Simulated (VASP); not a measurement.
SiO2, 12 atoms in the cell. Symmetry: Ama2, No. 40, orthorhombic system. The conventional cell has a = 7.566 Å, b = 8.116 Å, c = 3.980 Å, α = 90.00°, β = 90.00°, γ = 90.00°. Within 2.1 Å of Si (site symmetry 1) lie 4 O at 1.59 to 1.60 Å. O (site symmetry 2) has 2 Si at 1.60 Å within 2.1 Å. O (site symmetry 1) has 2 Si at 1.59 Å within 2.1 Å. Within 2.1 Å of O (site symmetry m) lie 2 Si at 1.60 Å. 

- Program: VASP 6.6.1
- Task: single point
- Functional: LDA
- Potentials or basis: VASP PAW LDA potentials, release 64 (Si, O)
- Cutoff: 600 eV
- k mesh: 4 × 6 × 6
- Occupations: gaussian, width 0.02 eV
- Spin: no spin polarisation
- Dipole correction: no
- Further INCAR settings: ALGO = Normal; EDIFF = 1e-06; NBANDS = 44

Potentials or basis: VASP PAW LDA potentials, release 64 (Si, O).

Launch:

```sh
$ cat potpaw_LDA.64/Si/POTCAR potpaw_LDA.64/O/POTCAR > POTCAR
$ mpirun -np 1 vasp_std > vasp.out
```

Hardware: 1 thread of Oxide Virtual Turin-like Processor, with other jobs on the host.

**Question.** Estimate the wall time of this run.

**Answer.** It took 3 min on 1 thread of Oxide Virtual Turin-like Processor (shared host), peak memory 0.29 GiB. Counts: scf iterations 14, k points 39.
